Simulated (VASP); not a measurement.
Si, 4 atoms in the cell. Symmetry: I4/mmm, No. 139, tetragonal system. The conventional cell has a = 7.183 Å, b = 7.183 Å, c = 3.999 Å, α = 90.00°, β = 90.00°, γ = 90.00°. Within 3.3 Å of Si (site symmetry m2m) lie 4 Si at 2.47 to 2.57 Å.  This cell differs from its parent crystal: strain +0.080 along x and y, +0.040 along z.

```yaml
Program: VASP 6.6.1
Task: single point
Functional: r2SCAN
Potentials_or_basis: VASP PAW PBE potentials, release 64 (Si)
Cutoff: 520 eV
k_mesh: 10 × 10 × 10
Occupations: gaussian, width 0.03 eV
Spin: no spin polarisation
Dipole_correction: no
Further_INCAR_settings: ALGO = Normal; EDIFF = 1e-07; NBANDS = 16
```

Potentials or basis: VASP PAW PBE potentials, release 64 (Si).

Command:

```console
$ cat potpaw_PBE.64/Si/POTCAR > POTCAR
$ cp INCAR.step1 INCAR
$ mpirun -np 1 vasp_std > vasp.out
$ cp INCAR.step2 INCAR
$ mpirun -np 1 vasp_std > vasp.out
```

Hardware: 1 thread of Intel(R) Xeon(R) Platinum 8488C (Sapphire Rapids) (shared host).

Estimate the wall time of this run.

Run time: 6.5 min on 1 thread of Intel(R) Xeon(R) Platinum 8488C (Sapphire Rapids), with other jobs on the host, peak memory 0.34 GiB. Counts: k points 102.
